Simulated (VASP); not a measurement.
# Ag (Pm-3m) in VASP: notebook

The runs below take Ag through electric field gradients, with PBE.

All numbers are computed with VASP 6.6.1; they aren't measurements. Logs are shortened: lines on timing, memory, paths and dates and some standing lists are left out, and cuts for length are marked.

### Step 1. The cell of the first run

The structure is cubic, space group Pm-3m (No. 221). The conventional cell has a = 2.779 Å, b = 2.779 Å, c = 2.779 Å, α = 90.00°, β = 90.00°, γ = 90.00°. Within 3.7 Å of Ag (site symmetry m-3m) lie 6 Ag at 2.78 Å.

### Step 2. Electric field gradients, PBE (volume scaled by 1.03)

The input, INCAR:

```
SYSTEM = Ag
PREC = Accurate
ENCUT = 520
EDIFF = 1E-8
ISMEAR = -1
SIGMA = 0.05
LREAL = .FALSE.
LASPH = .TRUE.
NELM = 80
ALGO = Normal
ISIF = 2
LWAVE = .FALSE.
LCHARG = .FALSE.
GGA = PE
LEFG = .TRUE.
NBANDS = 12
```

The input, KPOINTS:

```
regular mesh
0
G
  12 12 12
  0 0 0
```

The input, POSCAR:

```
Ag
1.0
    2.7786983616      0.0000000000      0.0000000000
    0.0000000000      2.7786983616      0.0000000000
    0.0000000000      0.0000000000      2.7786983616
Ag
1
Direct
    0.0000000000      0.0000000000      0.0000000000
```

Potentials or basis: VASP PAW PBE potentials, release 64 (Ag).

The run is started by

```bash
$ cat potpaw_PBE.64/Ag/POTCAR > POTCAR
$ mpirun -np 1 vasp_std > vasp.out
```

OUTCAR:

```text
SYSTEM = Ag
   PREC = Accurate
   ENCUT = 520
   EDIFF = 1E-8
   ISMEAR = -1
   LREAL = .FALSE.
   LASPH = .TRUE.
   NELM = 80
   ISIF = 2
   GGA = PE

 ion  position               nearest neighbor table
   1  0.000  0.000  0.000-

  LATTYP: Found a simple cubic cell.
 ALAT       =     2.7786983616

  Lattice vectors:

 A1 = (   2.7786983616,   0.0000000000,   0.0000000000)
 A2 = (   0.0000000000,   2.7786983616,   0.0000000000)
 A3 = (   0.0000000000,   0.0000000000,   2.7786983616)

Analysis of symmetry for initial positions (statically):
=====================================================================
 Subroutine PRICEL returns:
 Original cell was already a primitive cell.

 Routine SETGRP: Setting up the symmetry group for a
 simple cubic supercell.

 Subroutine GETGRP returns: Found 48 space group operations
 (whereof 48 operations were pure point group operations)
 out of a pool of 48 trial point group operations.

The static configuration has the point symmetry O_h .

Analysis of symmetry for dynamics (positions and initial velocities):
=====================================================================
 Subroutine PRICEL returns:
 Original cell was already a primitive cell.

 Routine SETGRP: Setting up the symmetry group for a
 simple cubic supercell.

 Subroutine GETGRP returns: Found 48 space group operations
 (whereof 48 operations were pure point group operations)
 out of a pool of 48 trial point group operations.

The dynamic configuration has the point symmetry O_h .

 Subroutine INISYM returns: Found 48 space group operations
 (whereof 48 operations are pure point group operations),
 and found     1 'primitive' translations

----------------------------------------------------------------------------------------

                                     Primitive cell

  volume of cell :      21.4548

  direct lattice vectors                    reciprocal lattice vectors
     2.778698362  0.000000000  0.000000000     0.359880732  0.000000000  0.000000000
     0.000000000  2.778698362  0.000000000     0.000000000  0.359880732  0.000000000
     0.000000000  0.000000000  2.778698362     0.000000000  0.000000000  0.359880732

  length of vectors
     2.778698362  2.778698362  2.778698362     0.359880732  0.359880732  0.359880732

  position of ions in fractional coordinates (direct lattice)
     0.000000000  0.000000000  0.000000000

  ion indices of the primitive-cell ions
   primitive index   ion index
                 1           1

----------------------------------------------------------------------------------------

 KPOINTS: regular mesh

Automatic generation of k-mesh.
 Grid dimensions read from file:
 generate k-points for:   12   12   12

 Generating k-lattice:

  Cartesian coordinates                     Fractional coordinates (reciprocal lattice)
     0.029990061  0.000000000  0.000000000     0.083333333  0.000000000  0.000000000
     0.000000000  0.029990061  0.000000000     0.000000000  0.083333333  0.000000000
     0.000000000  0.000000000  0.029990061     0.000000000  0.000000000  0.083333333

  Length of vectors
     0.029990061  0.029990061  0.029990061

  Shift w.r.t. Gamma in fractional coordinates (k-lattice)
     0.000000000  0.000000000  0.000000000

 Subroutine IBZKPT returns following result:
 ===========================================

 Found     84 irreducible k-points:

 Following reciprocal coordinates:
            Coordinates               Weight
  0.000000  0.000000  0.000000      1.000000
  0.083333  0.000000  0.000000      6.000000
  0.166667  0.000000  0.000000      6.000000
  0.250000  0.000000  0.000000      6.000000
  0.333333  0.000000  0.000000      6.000000
  0.416667  0.000000  0.000000      6.000000
[... 16 lines left out ...]
  0.333333  0.333333  0.000000     12.000000
  0.416667  0.333333  0.000000     24.000000
 [... further k-points ...]
   k-points           NKPTS =     84   k-points in BZ     NKDIM =     84   number of bands    NBANDS=     12
   number of dos      NEDOS =    301   number of ions     NIONS =      1
   total plane-waves  NPLWV =  13824
   dimension x,y,z NGX =    24 NGY =   24 NGZ =   24
   dimension x,y,z NGXF=    48 NGYF=   48 NGZF=   48
   ions per type =               1
   NGX,Y,Z   is equivalent  to a cutoff of  14.36, 14.36, 14.36 a.u.
   NGXF,Y,Z  is equivalent  to a cutoff of  28.72, 28.72, 28.72 a.u.
 SYSTEM =  Ag
   PREC   = accura    normal or accurate (medium, high low for compatibility)
   ISTART =      0    job   : 0-new  1-cont  2-samecut
   ICHARG =      2    charge: 1-file 2-atom 10-const
   ISPIN  =      1    spin polarized calculation?
   LNONCOLLINEAR =      F non collinear calculations
   LSORBIT =      F    spin-orbit coupling
   LASPH  =      T    aspherical Exc in radial PAW
   ENCUT  =  520.0 eV  38.22 Ry    6.18 a.u.   5.17  5.17  5.17*2*pi/ulx,y,z
   NELM   =     80;   NELMIN=  2; NELMDL= -5     # of ELM steps
   EDIFF  = 0.1E-07   stopping-criterion for ELM
   LREAL  =      F    real-space projection
   EDIFFG = 0.1E-06   stopping-criterion for IOM
   NSW    =      0    number of steps for IOM
   IBRION =     -1    ionic relax: 0-MD 1-quasi-New 2-CG
   NFREE  =      0    steps in history (QN), initial steepest desc. (CG)
   ISIF   =      2    stress and relaxation
   ISYM   =      2    0-nonsym 1-usesym 2-fastsym
   POTIM  = 0.5000    time-step for ionic-motion
   TEBEG  =    0.0;   TEEND  =   0.0 temperature during run
   PSTRESS=    0.0 pullay stress
   NELECT =      11.0000    total number of electrons
   NUPDOWN=      -1.0000    fix difference up-down
   EMIN   =  10.00;   EMAX   =-10.00  energy-range for DOS
   EFERMI =   0.00;   METHOD = LEGACY
   ISMEAR =    -1;   SIGMA  =   0.05  broadening in eV -4-tet -1-fermi 0-gaus
   EFERMI_NEDOS =   21; number of points for ismear=-14 and -15
   IALGO  =     38    algorithm
   IMIX   =      4    mixing-type and parameters
     AMIX     =   0.40;   BMIX     =  1.00
     AMIX_MAG =   1.60;   BMIX_MAG =  1.00
  volume/ion in A,a.u.               =      21.45       144.78
  Fermi-wavevector in a.u.,A,eV,Ry     =   1.310281  2.476071 23.358963  1.716835
  Thomas-Fermi vector in A             =   2.440822
   LORBIT       =      0    0 simple, 1 ext, 2 COOP (PROOUT), +10 PAW based schemes
   GGA     = PE    functional components
[... 5 lines left out ...]
 non-spin polarized calculation
  energy-cutoff  :      520.00
  volume of cell :       21.45
 maximum number of plane-waves:       592
 NGX is ok and might be reduce to    24
   NGX = 11   NGY = 11   NGZ = 11

 number of electron      11.0000002 magnetization

 Free energy of the ion-electron system (eV)
  ---------------------------------------------------
  ext. energy  EPLUGINS =         0.00000000
  ---------------------------------------------------
  free energy    TOTEN  =        -2.38255106 eV

  energy without entropy =       -2.37916046  energy(sigma->0) =       -2.38085576

 E-fermi :   5.5692     XC(G=0): -10.8013

 val. band max:        5.4940356947   @ k =   0.4167   0.2500   0.0000
 cond. band min:       5.6294489716   @ k =   0.3333   0.3333   0.1667
 fundamental gap:      0.1354132769
 Fermi energy:         5.5691974827

 k-point     1 :       0.0000    0.0000    0.0000
  band No.  band energies     occupation
      1      -0.5987      2.00000
      2       0.0268      2.00000
      3       0.0268      2.00000
      4       2.7727      2.00000
      5       2.7727      2.00000
      6       2.7727      2.00000
      7      19.2533      0.00000
      8      19.2533      0.00000
      9      19.2533      0.00000
     10      24.1686      0.00000
     11      24.1686      0.00000
     12      24.5555      0.00000

 k-point     2 :       0.0833    0.0000    0.0000
  band No.  band energies     occupation
      1      -0.4542      2.00000
      2       0.0447      2.00000
      3       0.1277      2.00000
      4       2.7078      2.00000
      5       2.7078      2.00000
      6       2.7780      2.00000
      7      17.8327      0.00000
      8      19.4773      0.00000
      9      19.4773      0.00000
     10      24.0563      0.00000
     11      24.3792      0.00000
     12      25.9752      0.00000
[... 316 lines left out ...]
 k-point    24 :       0.4167    0.3333    0.0000
  band No.  band energies     occupation
      1       0.4701      2.00000
      2       0.6289      2.00000
      3       2.0558      2.00000
      4       2.2266      2.00000
      5       2.5396      2.00000
      6       6.3562      0.00000
      7      10.0138      0.00000
      8      14.7465      0.00000
      9      17.9587      0.00000
     10      25.2326      0.00000
     11      26.8402      0.00000
     12      27.6357      0.00000

 [... further k-points ...]

------------------------ aborting loop because EDIFF is reached ----------------------------------------

  FORCE on cell =-STRESS in cart. coord.  units (eV):
  Direction    XX          YY          ZZ          XY          YZ          ZX
  --------------------------------------------------------------------------------------
  -------------------------------------------------------------------------------------
  Total       -0.2528001     -0.2528001     -0.2528001      0.0000000     -0.0000000     -0.0000000
  in kB      -18.8783315    -18.8783315    -18.8783315      0.0000000     -0.0000000     -0.0000000
  external PRESSURE =     -18.8783315 kB  Pullay stress =       0.0000000 kB

 VOLUME and BASIS-vectors are now :
 -----------------------------------------------------------------------------
  energy-cutoff  :      520.00
  volume of cell :       21.45
      direct lattice vectors                 reciprocal lattice vectors
     2.778698362  0.000000000  0.000000000     0.359880732  0.000000000  0.000000000
     0.000000000  2.778698362  0.000000000     0.000000000  0.359880732  0.000000000
     0.000000000  0.000000000  2.778698362     0.000000000  0.000000000  0.359880732

 POSITION                                       TOTAL-FORCE (eV/Angst)
 -----------------------------------------------------------------------------------
      0.00000      0.00000      0.00000         0.000000      0.000000      0.000000
 -----------------------------------------------------------------------------------
    total drift:                                0.000000      0.000000      0.000000

  FREE ENERGIE OF THE ION-ELECTRON SYSTEM (eV)
  ---------------------------------------------------
  free  energy   TOTEN  =        -2.3825510566 eV

  energy  without entropy=       -2.3791604583  energy(sigma->0) =       -2.38085576

 Electric field gradients (V/A^2)
---------------------------------------------------------------------
 ion       V_xx      V_yy      V_zz      V_xy      V_xz      V_yz
---------------------------------------------------------------------
   1      -0.000    -0.000    -0.000    -0.000    -0.000    -0.000
---------------------------------------------------------------------

 Electric field gradients after diagonalization (V/A^2)
 (convention: |V_zz| > |V_xx| > |V_yy|)
----------------------------------------------------------------------
 ion       V_xx      V_yy      V_zz     asymmetry (V_yy - V_xx)/ V_zz
----------------------------------------------------------------------
   1      -0.000    -0.000    -0.000      -0.108
----------------------------------------------------------------------

           NMR quadrupolar parameters

 Cq : quadrupolar parameter    Cq=e*Q*V_zz/h
 eta: asymmetry parameters     (V_yy - V_xx)/ V_zz
 Q  : nuclear electric quadrupole moment in mb (millibarn)
----------------------------------------------------------------------
 ion       Cq(MHz)       eta       Q (mb)
----------------------------------------------------------------------
   1      -0.000      -0.108       1.000
----------------------------------------------------------------------
```

Wall time 8.4 s (1 thread of Intel Xeon 6975P-C (Granite Rapids), shared host); peak memory 0.14 GiB.

What came out:

```
Free energy : -2.3826 eV
Pressure    : -1.9 GPa
```

Caveat: without QUAD_EFG the Cq values of the log hold for a quadrupole moment of 1 mb, not for the nuclei.

### Step 3. Electric field gradients, PBE (volume scaled by 1.06)

The input, INCAR:

```
PREC = Accurate
ENCUT = 520
EDIFF = 1E-8
ISMEAR = -1
SIGMA = 0.05
LREAL = False
LASPH = True
NELM = 100
ALGO = Normal
ISIF = 2
LWAVE = False
LCHARG = False
GGA = PE
LEFG = True
NBANDS = 12
```

The input, KPOINTS:

```
Automatic mesh
0
Gamma
  12 12 12
```

The input, POSCAR:

```
Ag
1.0
    2.8054182542      0.0000000000      0.0000000000
    0.0000000000      2.8054182542      0.0000000000
    0.0000000000      0.0000000000      2.8054182542
Ag
1
Direct
    0.0000000000      0.0000000000      0.0000000000
```

Potentials or basis: VASP PAW PBE potentials, release 64 (Ag).

The run is started by

```bash
$ cat potpaw_PBE.64/Ag/POTCAR > POTCAR
$ mpirun -np 1 vasp_std > vasp.out
```

OUTCAR:

```text
PREC = Accurate
   ENCUT = 520
   EDIFF = 1E-8
   ISMEAR = -1
   LREAL = False
   LASPH = True
   NELM = 100
   ISIF = 2
   GGA = PE

 ion  position               nearest neighbor table
   1  0.000  0.000  0.000-

  LATTYP: Found a simple cubic cell.
 ALAT       =     2.8054182542

  Lattice vectors:

 A1 = (   2.8054182542,   0.0000000000,   0.0000000000)
 A2 = (   0.0000000000,   2.8054182542,   0.0000000000)
[... 565 lines left out ...]
 -----------------------------------------------------------------------------------
    total drift:                                0.000000     -0.000000      0.000000

  FREE ENERGIE OF THE ION-ELECTRON SYSTEM (eV)
  ---------------------------------------------------
  free  energy   TOTEN  =        -2.3725420345 eV

  energy  without entropy=       -2.3689324811  energy(sigma->0) =       -2.37073726

 Electric field gradients (V/A^2)
---------------------------------------------------------------------
 ion       V_xx      V_yy      V_zz      V_xy      V_xz      V_yz
---------------------------------------------------------------------
   1      -0.000    -0.000    -0.000     0.000    -0.000     0.000
---------------------------------------------------------------------

 Electric field gradients after diagonalization (V/A^2)
 (convention: |V_zz| > |V_xx| > |V_yy|)
----------------------------------------------------------------------
 ion       V_xx      V_yy      V_zz     asymmetry (V_yy - V_xx)/ V_zz
----------------------------------------------------------------------
   1      -0.000    -0.000    -0.000      -0.133
----------------------------------------------------------------------

           NMR quadrupolar parameters

 Cq : quadrupolar parameter    Cq=e*Q*V_zz/h
 eta: asymmetry parameters     (V_yy - V_xx)/ V_zz
 Q  : nuclear electric quadrupole moment in mb (millibarn)
----------------------------------------------------------------------
 ion       Cq(MHz)       eta       Q (mb)
----------------------------------------------------------------------
   1      -0.000      -0.133       1.000
----------------------------------------------------------------------
```

Wall time 8.1 s (1 thread of Intel Xeon 6975P-C (Granite Rapids), shared host); peak memory 0.14 GiB.

Results:

```
Free energy : -2.3725 eV
Pressure    : -3.3 GPa
```

Caveat: without QUAD_EFG the Cq values of the log hold for a quadrupole moment of 1 mb, not for the nuclei.
